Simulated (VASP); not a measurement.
# C (P6_3mc) in VASP: further runs

Runs on C. Level: PBE. Tasks: single point.

Program: VASP 6.6.1. These are calculated values, not measurements. Logs are shortened: lines on timing, memory, paths and dates and some standing lists are left out, and cuts for length are marked.

## (1) The cell of the first run

The structure is hexagonal, space group P6_3mc (No. 186). The conventional cell has a = 2.367 Å, b = 2.367 Å, c = 6.507 Å, α = 90.00°, β = 90.00°, γ = 120.00°. Within 1.8 Å of C (site symmetry 3m) lie 3 C at 1.37 Å. Within 1.8 Å of C (site symmetry 3m) lie 3 C at 1.37 Å.

## (2) Single point, PBE

INCAR

```
PREC     = Accurate       # precision mode
ENCUT    = 600            # plane-wave cutoff, eV
EDIFF    = 1E-6           # SCF threshold, eV
ISMEAR   = -1             # smearing method
SIGMA    = 0.05           # smearing width, eV
LREAL    = F              # projectors in reciprocal space
LASPH    = T              # aspherical terms in the spheres
NELM     = 120            # most SCF steps
ALGO     = Normal         # electronic algorithm
ISIF     = 2              # what is computed and relaxed
LWAVE    = F              # write WAVECAR
LCHARG   = F              # write CHGCAR
GGA      = PE             # functional
NBANDS   = 16             # bands
GGA_COMPAT= F
```

KPOINTS

```
Automatic mesh
0
Gamma
  11 11 4
```

POSCAR

```
C
1.0
    2.3669614094      0.0000000000      0.0000000000
   -1.1834807047      2.0498489524      0.0000000000
    0.0000000000      0.0000000000      6.5067481659
C
4
Direct
    0.0000000000      0.0000000000      0.0000000000
    0.0000000000      0.0000000000      0.5000000000
    0.3333333333      0.6666666667      0.0050000000
    0.6666666667      0.3333333333      0.5050000000
```

Potentials or basis: VASP PAW PBE potentials, release 64 (C).

The run is started by

```sh
> cat potpaw_PBE.64/C/POTCAR > POTCAR
> mpirun -np 1 vasp_std > vasp.out
```

OUTCAR:

```text
PREC = Accurate
   ENCUT = 600
   EDIFF = 1E-6
   ISMEAR = -1
   LREAL = F
   LASPH = T
   NELM = 120
   ISIF = 2
   GGA = PE

 ion  position               nearest neighbor table
   1  0.000  0.000  0.000-   3 1.37   3 1.37   3 1.37
   2  0.000  0.000  0.500-   4 1.37   4 1.37   4 1.37
   3  0.333  0.667  0.005-   1 1.37   1 1.37   1 1.37
   4  0.667  0.333  0.505-   2 1.37   2 1.37   2 1.37

  LATTYP: Found a hexagonal cell.
 ALAT       =     2.3669614094
 C/A-ratio  =     2.7489878542

  Lattice vectors:

 A1 = (   2.3669614094,   0.0000000000,   0.0000000000)
 A2 = (  -1.1834807047,   2.0498489524,   0.0000000000)
 A3 = (   0.0000000000,   0.0000000000,   6.5067481659)

Analysis of symmetry for initial positions (statically):
=====================================================================
 Subroutine PRICEL returns:
 Original cell was already a primitive cell.

 Routine SETGRP: Setting up the symmetry group for a
 hexagonal supercell.

 Subroutine GETGRP returns: Found 12 space group operations
 (whereof  6 operations were pure point group operations)
 out of a pool of 24 trial point group operations.

The static configuration has the point symmetry C_3v.
 The point group associated with its full space group is C_6v.

Analysis of symmetry for dynamics (positions and initial velocities):
=====================================================================
 Subroutine PRICEL returns:
 Original cell was already a primitive cell.

 Routine SETGRP: Setting up the symmetry group for a
 hexagonal supercell.

 Subroutine GETGRP returns: Found 12 space group operations
 (whereof  6 operations were pure point group operations)
 out of a pool of 24 trial point group operations.

The dynamic configuration has the point symmetry C_3v.
 The point group associated with its full space group is C_6v.

 Subroutine INISYM returns: Found 12 space group operations
 (whereof  6 operations are pure point group operations),
 and found     1 'primitive' translations

----------------------------------------------------------------------------------------

                                     Primitive cell

  volume of cell :      31.5702

  direct lattice vectors                    reciprocal lattice vectors
     2.366961409  0.000000000  0.000000000     0.422482596  0.243920412  0.000000000
    -1.183480705  2.049848952  0.000000000     0.000000000  0.487840823  0.000000000
     0.000000000  0.000000000  6.506748166     0.000000000  0.000000000  0.153686600

  length of vectors
     2.366961409  2.366961619  6.506748166     0.487840866  0.487840823  0.153686600

  position of ions in fractional coordinates (direct lattice)
     0.000000000  0.000000000  0.000000000
     0.000000000  0.000000000  0.500000000
     0.333333333  0.666666667  0.005000000
     0.666666667  0.333333333  0.505000000

  ion indices of the primitive-cell ions
   primitive index   ion index
                 1           1
                 2           2
                 3           3
                 4           4

----------------------------------------------------------------------------------------

 KPOINTS: Automatic mesh

Automatic generation of k-mesh.
 Grid dimensions read from file:
 generate k-points for:   11   11    4

 Generating k-lattice:

  Cartesian coordinates                     Fractional coordinates (reciprocal lattice)
     0.038407509  0.022174583  0.000000000     0.090909091  0.000000000  0.000000000
     0.000000000  0.044349166  0.000000000     0.000000000  0.090909091  0.000000000
     0.000000000  0.000000000  0.038421650     0.000000000  0.000000000  0.250000000

  Length of vectors
     0.044349170  0.044349166  0.038421650

  Shift w.r.t. Gamma in fractional coordinates (k-lattice)
     0.000000000  0.000000000  0.000000000

 Subroutine IBZKPT returns following result:
 ===========================================

 Found     48 irreducible k-points:

 Following reciprocal coordinates:
            Coordinates               Weight
  0.000000  0.000000  0.000000      1.000000
  0.090909  0.000000  0.000000      6.000000
  0.181818  0.000000  0.000000      6.000000
  0.272727  0.000000  0.000000      6.000000
  0.363636  0.000000  0.000000      6.000000
  0.454545  0.000000  0.000000      6.000000
[... 16 lines left out ...]
  0.090909  0.090909  0.250000     12.000000
  0.181818  0.090909  0.250000     24.000000
 [... further k-points ...]
   k-points           NKPTS =     48   k-points in BZ     NKDIM =     48   number of bands    NBANDS=     16
   number of dos      NEDOS =    301   number of ions     NIONS =      4
   total plane-waves  NPLWV =  21600
   dimension x,y,z NGX =    20 NGY =   20 NGZ =   54
   dimension x,y,z NGXF=    40 NGYF=   40 NGZF=  108
   ions per type =               4
   NGX,Y,Z   is equivalent  to a cutoff of  14.05, 14.05, 13.80 a.u.
   NGXF,Y,Z  is equivalent  to a cutoff of  28.09, 28.09, 27.59 a.u.
 SYSTEM =  unknown system
   PREC   = accura    normal or accurate (medium, high low for compatibility)
   ISTART =      0    job   : 0-new  1-cont  2-samecut
   ICHARG =      2    charge: 1-file 2-atom 10-const
   ISPIN  =      1    spin polarized calculation?
   LNONCOLLINEAR =      F non collinear calculations
   LSORBIT =      F    spin-orbit coupling
   LASPH  =      T    aspherical Exc in radial PAW
   ENCUT  =  600.0 eV  44.10 Ry    6.64 a.u.   4.73  4.73 13.00*2*pi/ulx,y,z
   NELM   =    120;   NELMIN=  2; NELMDL= -5     # of ELM steps
   EDIFF  = 0.1E-05   stopping-criterion for ELM
   LREAL  =      F    real-space projection
   EDIFFG = 0.1E-04   stopping-criterion for IOM
   NSW    =      0    number of steps for IOM
   IBRION =     -1    ionic relax: 0-MD 1-quasi-New 2-CG
   NFREE  =      0    steps in history (QN), initial steepest desc. (CG)
   ISIF   =      2    stress and relaxation
   ISYM   =      2    0-nonsym 1-usesym 2-fastsym
   POTIM  = 0.5000    time-step for ionic-motion
   TEBEG  =    0.0;   TEEND  =   0.0 temperature during run
   PSTRESS=    0.0 pullay stress
   NELECT =      16.0000    total number of electrons
   NUPDOWN=      -1.0000    fix difference up-down
   EMIN   =  10.00;   EMAX   =-10.00  energy-range for DOS
   EFERMI =   0.00;   METHOD = LEGACY
   ISMEAR =    -1;   SIGMA  =   0.05  broadening in eV -4-tet -1-fermi 0-gaus
   EFERMI_NEDOS =   21; number of points for ismear=-14 and -15
   IALGO  =     38    algorithm
   IMIX   =      4    mixing-type and parameters
     AMIX     =   0.40;   BMIX     =  1.00
     AMIX_MAG =   1.60;   BMIX_MAG =  1.00
  volume/ion in A,a.u.               =       7.89        53.26
  Fermi-wavevector in a.u.,A,eV,Ry     =   1.305236  2.466539 23.179454  1.703642
  Thomas-Fermi vector in A             =   2.436119
   LORBIT       =      0    0 simple, 1 ext, 2 COOP (PROOUT), +10 PAW based schemes
   GGA     = PE    functional components
   LHFCALC =     F    Hartree Fock is set to
   AEXX    =    0.0000 exact exchange contribution
   IVDW    =     0    specifies the selected vdW correction
   LEPSILON=     F    determine dielectric tensor
   LRPA    =     F    only Hartree local field effects (RPA)
 non-spin polarized calculation
  energy-cutoff  :      600.00
  volume of cell :       31.57
 maximum number of plane-waves:      1072
 NGX is ok and might be reduce to    20

 number of electron      15.9999999 magnetization

 Free energy of the ion-electron system (eV)
  ---------------------------------------------------
  ext. energy  EPLUGINS =         0.00000000
  ---------------------------------------------------
  free energy    TOTEN  =       -36.31294203 eV

  energy without entropy =      -36.31294192  energy(sigma->0) =      -36.31294198

 E-fermi :   5.7701     XC(G=0): -10.7897

 val. band max:        5.0962626983   @ k =   0.3636   0.2727   0.0000
 cond. band min:       6.4758317719   @ k =   0.3636   0.2727   0.2500
 fundamental gap:      1.3795690736
 Fermi energy:         5.7700939353

 k-point     1 :       0.0000    0.0000    0.0000
  band No.  band energies     occupation
      1     -14.9579      2.00000
      2     -14.5983      2.00000
      3      -3.7537      2.00000
      4      -1.5508      2.00000
      5       2.7826      2.00000
      6       2.7826      2.00000
[... 8 lines left out ...]
     15      18.5408      0.00000
     16      18.8798      0.00000

 k-point     2 :       0.0909    0.0000    0.0000
  band No.  band energies     occupation
      1     -14.7459      2.00000
      2     -14.3910      2.00000
      3      -3.4906      2.00000
      4      -1.3039      2.00000
      5       1.9637      2.00000
      6       2.0038      2.00000
[... 8 lines left out ...]
     15      17.7392      0.00000
     16      18.1176      0.00000

 k-point     3 :       0.1818    0.0000    0.0000
  band No.  band energies     occupation
      1     -14.1127      2.00000
      2     -13.7714      2.00000
      3      -2.7075      2.00000
      4      -0.5772      2.00000
      5      -0.0505      2.00000
      6       0.0270      2.00000
[... 8 lines left out ...]
     15      18.1997      0.00000
     16      18.2555      0.00000

 k-point     4 :       0.2727    0.0000    0.0000
  band No.  band energies     occupation
      1     -13.0666      2.00000
      2     -12.7470      2.00000
      3      -2.5790      2.00000
      4      -2.4552      2.00000
      5      -1.4225      2.00000
      6       0.2536      2.00000
[... 8 lines left out ...]
     15      21.4457      0.00000
     16      21.4981      0.00000

 k-point     5 :       0.3636    0.0000    0.0000
  band No.  band energies     occupation
      1     -11.6241      2.00000
      2     -11.3337      2.00000
      3      -5.1647      2.00000
      4      -4.9953      2.00000
      5      -0.5472      2.00000
      6      -0.4879      2.00000
[... 8 lines left out ...]
     15      21.2689      0.00000
     16      23.4905      0.00000

 k-point     6 :       0.4545    0.0000    0.0000
  band No.  band energies     occupation
      1      -9.8279      2.00000
      2      -9.5777      2.00000
      3      -7.5655      2.00000
      4      -7.3606      2.00000
      5      -0.9706      2.00000
      6      -0.9095      2.00000
[... 8 lines left out ...]
     15      20.6314      0.00000
     16      22.1725      0.00000
[... 267 lines left out ...]
 k-point    21 :       0.3636    0.0000    0.2500
  band No.  band energies     occupation
      1     -11.5837      2.00000
      2     -11.3785      2.00000
      3      -5.1406      2.00000
      4      -5.0208      2.00000
      5      -0.5385      2.00000
      6      -0.4967      2.00000
[... 8 lines left out ...]
     15      21.6378      0.00000
     16      23.2341      0.00000

 k-point    22 :       0.4545    0.0000    0.2500
  band No.  band energies     occupation
      1      -9.7927      2.00000
      2      -9.6158      2.00000
      3      -7.5371      2.00000
      4      -7.3921      2.00000
      5      -0.9617      2.00000
      6      -0.9186      2.00000
[... 8 lines left out ...]
     15      20.1259      0.00000
     16      21.7946      0.00000

 k-point    23 :       0.0909    0.0909    0.2500
  band No.  band energies     occupation
      1     -14.2758      2.00000
      2     -14.0316      2.00000
      3      -2.6982      2.00000
      4      -1.1933      2.00000
      5       0.7361      2.00000
      6       0.7622      2.00000
[... 8 lines left out ...]
     15      17.0351      0.00000
     16      17.0861      0.00000

 k-point    24 :       0.1818    0.0909    0.2500
  band No.  band energies     occupation
      1     -13.4385      2.00000
      2     -13.2067      2.00000
      3      -1.6800      2.00000
      4      -1.3234      2.00000
      5      -1.2531      2.00000
      6      -0.2147      2.00000
[... 8 lines left out ...]
     15      19.0175      0.00000
     16      19.1502      0.00000

 [... further k-points ...]
[... 5 lines left out ...]
  --------------------------------------------------------------------------------------
  -------------------------------------------------------------------------------------
  Total       12.2711159     12.2711188      0.8599019      0.0000000     -0.0000000      0.0000000
  in kB      622.7555465    622.7556936     43.6397727      0.0000000     -0.0000000      0.0000000
  external PRESSURE =     429.7170043 kB  Pullay stress =       0.0000000 kB

 VOLUME and BASIS-vectors are now :
 -----------------------------------------------------------------------------
  energy-cutoff  :      600.00
  volume of cell :       31.57
      direct lattice vectors                 reciprocal lattice vectors
     2.366961409  0.000000000  0.000000000     0.422482596  0.243920412  0.000000000
    -1.183480705  2.049848952  0.000000000     0.000000000  0.487840823  0.000000000
     0.000000000  0.000000000  6.506748166     0.000000000  0.000000000  0.153686600

 POSITION                                       TOTAL-FORCE (eV/Angst)
 -----------------------------------------------------------------------------------
      0.00000      0.00000      0.00000         0.000000      0.000000      0.519720
      0.00000      0.00000      3.25337         0.000000     -0.000000      0.519720
     -0.00000      1.36657      0.03253        -0.000000     -0.000000     -0.519720
      1.18348      0.68328      3.28591        -0.000000      0.000000     -0.519720
 -----------------------------------------------------------------------------------
    total drift:                                0.000000      0.000000      0.000031

  FREE ENERGIE OF THE ION-ELECTRON SYSTEM (eV)
  ---------------------------------------------------
  free  energy   TOTEN  =       -36.3129420297 eV

  energy  without entropy=      -36.3129419215  energy(sigma->0) =      -36.31294198
```

Run time: 28 s. Hardware: 1 thread of Intel Xeon 8481C, shared host; peak memory 0.16 GiB.

Results:

```yaml
Free_energy: -36.3129 eV
Pressure: 43.0 GPa
Largest_force: 0.520 eV/Å
```

Forces in eV/Å, atoms in the order of the input:
```
C    0.000  0.000  0.520
C    0.000  0.000  0.520
C    0.000  0.000 -0.520
C    0.000  0.000 -0.520
```

Stress tensor (GPa, compression positive):
```
62.28  0.00  0.00
 0.00 62.28  0.00
 0.00  0.00  4.36
```

Caveat: the stress differs along the axes, from 4 to 62 GPa; this functional lacks dispersion, which binds layers or chains, so the pressure and a relaxed spacing across them are unreliable.

[end of part 1 of 2]
